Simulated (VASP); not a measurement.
Write the native input for VASP 6.6.1 that does the following.

```
Task                   : single point
Functional             : LDA
Potentials or basis    : VASP PAW LDA potentials, release 64 (Zn)
Cutoff                 : 500 eV
k mesh                 : 13 × 13 × 13
Occupations            : fermi-dirac, width 0.1 eV
Spin                   : no spin polarisation
Dipole correction      : no
Further INCAR settings : ALGO = Normal; EDIFF = 1e-06; NBANDS = 19
```

The structure of Zn lies in POSCAR:

```
Zn
1.0
    0.0000000000      2.3148540020      2.3148540020
    2.3148540020      0.0000000000      2.3148540020
    2.3148540020      2.3148540020      0.0000000000
Zn
2
Direct
   -0.1250000000     -0.1250000000     -0.1250000000
    0.1250000000      0.1250000000      0.1250000000
```

This isn't the form of Zn at room conditions, which is hcp.

One way to write it, as run:

INCAR

```
SYSTEM = Zn
  PREC = Accurate
  ENCUT = 500
  EDIFF = 1E-6
  ISMEAR = -1
  SIGMA = 0.1
  LREAL = .FALSE.
  LASPH = .TRUE.
  NELM = 120
  ALGO = Normal
  ISIF = 2
  LWAVE = .FALSE.
  LCHARG = .FALSE.
  GGA = CA
  NBANDS = 19
  GGA_COMPAT = .FALSE.
```

KPOINTS

```
Automatic mesh
0
G
  13 13 13
  0 0 0
```

Potentials or basis: VASP PAW LDA potentials, release 64 (Zn).

Run with:

```sh
$ cat potpaw_LDA.64/Zn/POTCAR > POTCAR
$ mpirun -np 1 vasp_std > vasp.out
```

It gave:

The pressure is 90.3 GPa and the band gap on the k mesh is zero (bands 12 and 13 overlap by 11.45 eV).

Caveat: the cell stands under pressure.

Run time: 17 s on 1 thread of Intel(R) Xeon(R) Processor (Emerald Rapids), on a shared host, peak memory 0.14 GiB.
